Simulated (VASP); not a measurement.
Here is a VASP 6.6.1 calculation.

File INCAR:

```
SYSTEM = CaF2
  PREC = Accurate
  ENCUT = 600
  EDIFF = 1E-6
  ISMEAR = 0
  SIGMA = 0.05
  LREAL = .False.
  LASPH = .True.
  NELM = 120
  ALGO = Normal
  ISIF = 2
  LWAVE = .False.
  LCHARG = .False.
  GGA = PS
  NBANDS = 19
  GGA_COMPAT = .False.
```

File KPOINTS:

```
Automatic mesh
0
Gamma
  6 6 6
  0 0 0
```

Contents of POSCAR:

```
CaF2
1.0
    0.0000000000      2.7310000000      2.6854833333
    2.7310000000      0.0000000000      2.6854833333
    2.7310000000      2.7310000000      0.0000000000
Ca F
1 2
Direct
    0.0000000000      0.0000000000      0.0000000000
    0.2500000000      0.2500000000      0.2500000000
    0.7500000000      0.7500000000      0.7500000000
```

Potentials or basis: VASP PAW PBE potentials, release 64 (Ca_sv, F).

Launch:

```sh
$ cat potpaw_PBE.64/Ca_sv/POTCAR potpaw_PBE.64/F/POTCAR > POTCAR
$ mpirun -np 1 vasp_std > vasp.out
```

Question: Predict the band gap on the k mesh.

Answer: 7.12 eV (least direct gap 7.37 eV).

Question: What does it give for the pressure?

Answer: -0.3 GPa.

Stress tensor (GPa, compression positive):
```
-0.92  0.00  0.00
 0.00 -0.92  0.00
 0.00  0.00  1.06
```

Caveat: the PAW data sets were made with another functional, which shifts forces and pressure a little. As with any semilocal functional, this PBEsol gap is likely too small.

Cost: the PBEsol single point behind this (3 atoms in its input) needed 28 s on one MPI rank of Intel Xeon Platinum 8259CL (Skylake/Cascade Lake). The host was shared with other jobs.
